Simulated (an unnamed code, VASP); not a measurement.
Ta3N: VASP beside the unnamed code

```
Ta N
1.0
     2.16213    1.24831    4.31322
    -2.16213    1.24831    4.31322
     0.00000   -2.49661    4.31322
Ta N
3 1
Direct
  0.70201 0.70201 0.70201
  0.29799 0.29799 0.29799
  0.50000 0.50000 0.50000
  0.00000 0.00000 0.00000
```

Alike in both runs: task single point; functional PBE; k mesh 6 × 6 × 6; occupations gaussian, width 0.1 eV; collinear spin.

|  | VASP | unnamed code |
| --- | --- | --- |
| version | VASP 6.6.1 | unnamed code |
| potentials or method | VASP PAW PBE potentials, release 64 (Ta_pv, N) | scalar-relativistic, plane waves, PAW |
| plane-wave cutoff (eV) | 520 | 420 |
| valence electrons in the cell | 38 | 44 |

VASP gave:

| Property | Result |
| --- | --- |
| gap on the k mesh at the Fermi level (eV) | none |
| pressure (GPa) | -0.8 |
| traceless stress, the component that is largest in VASP (GPa) | 9.03 |
| rms of the force components (eV/Å) | 1.199 |
| net moment per atom (μB) | 0.00 |

Problem. Estimate the unnamed code's values.

Solution. gap on the k mesh at the Fermi level (eV): none; pressure (GPa): -1.0; traceless stress, the component that is largest in VASP (GPa): 9.04; rms of the force components (eV/Å): 1.190; net moment per atom (μB): 0.00.

Atom by atom the forces differ by 0.009 eV/Å (rms over components). A gap of «none» marks a metal or a gap that the smearing closes. VASP's potentials hold 38 valence electrons a cell and the unnamed code's 44, so a difference there can come from the potentials and not from the codes. The unnamed code's warnings: seeded moment not kept.

Spin-orbit coupling is off throughout.

Time and hardware:

- unnamed code: 10 s of wall time on 1 thread of an Intel Xeon Platinum 8488C (Sapphire Rapids), started by `dft run input.yaml --threads 1 --pin off --max-ram 2560MiB --backend cpu --events-out ev --progress --plain --runs-dir out`.

Each time is that of a single run on a host shared with other jobs, which can slow it. A time includes anything else that the run computed. The unnamed code was a development build.
